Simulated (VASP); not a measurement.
Here is a VASP 6.6.1 calculation.

File POSCAR:

```
BAs
1.0
   -0.0569994677      2.4066241645      2.4066241645
    2.4066241645     -0.0569994677      2.4066241645
    2.4066241645      2.4066241645     -0.0569994677
B As
1 1
Direct
   -0.0008363756     -0.0008363756     -0.0008363756
    0.2508363756      0.2508363756      0.2508363756
```

Contents of INCAR.step1:

```
SYSTEM = BAs
ALGO = Normal
EDIFF = 1E-8
ENCUT = 500
GGA = PE
ISMEAR = 0
LASPH = .TRUE.
LCHARG = .FALSE.
LREAL = .FALSE.
LWAVE = .TRUE.
NELM = 60
PREC = Accurate
SIGMA = 0.01
```

INCAR.step2

```
SYSTEM = BAs
ALGO = Exact
EDIFF = 1E-8
ENCUT = 500
GGA = PE
ISMEAR = 0
ISTART = 1
LASPH = .TRUE.
LCHARG = .FALSE.
LOPTICS = .TRUE.
LREAL = .FALSE.
LWAVE = .TRUE.
NBANDS = 124
NELM = 1
PREC = Accurate
SIGMA = 0.01
```

Contents of INCAR.step3:

```
SYSTEM = BAs
ALGO = EVGW0
EDIFF = 1E-8
ENCUT = 500
ENCUTGW = 150.0
GGA = PE
ISMEAR = 0
ISTART = 1
LASPH = .TRUE.
LCHARG = .FALSE.
LREAL = .FALSE.
LWAVE = .FALSE.
NBANDS = 124
NBANDSGW = 12
NELMGW = 1
NOMEGA = 96
OMEGAMAX = 20
PREC = Accurate
PRECFOCK = Fast
SIGMA = 0.01
```

Contents of KPOINTS:

```
k-points
0
G
  6 6 6
  0 0 0
```

Potentials or basis: VASP PAW PBE potentials, release 64 (B_GW, As_GW).

Run with:

```bash
$ cat potpaw_PBE.64/B_GW/POTCAR potpaw_PBE.64/As_GW/POTCAR > POTCAR
$ cp INCAR.step1 INCAR
$ mpirun -np 1 vasp_std > vasp.out
$ cp INCAR.step2 INCAR
$ mpirun -np 1 vasp_std > vasp.out
$ cp INCAR.step3 INCAR
$ mpirun -np 1 vasp_std > vasp.out
```

(1) Predict the quasiparticle gap.

(2) Predict the least direct quasiparticle gap.

(3) Estimate the band gap of the starting levels on the mesh.

(4) Predict the least direct gap of the starting levels on the mesh.

Answers

(1) 1.69 eV.

(2) 3.69 eV.

(3) 1.14 eV.

(4) 2.91 eV.

Caveat: the k points lie up to 0.37 Å⁻¹ apart; bands, screening cutoff and mesh are small and nothing is extrapolated, so the quasiparticle values aren't converged.

The VASP run behind this (2 atoms in its input) took 9.4 min of wall time on one MPI rank of AMD EPYC 9R45 (Zen 5). The host was shared with other jobs.
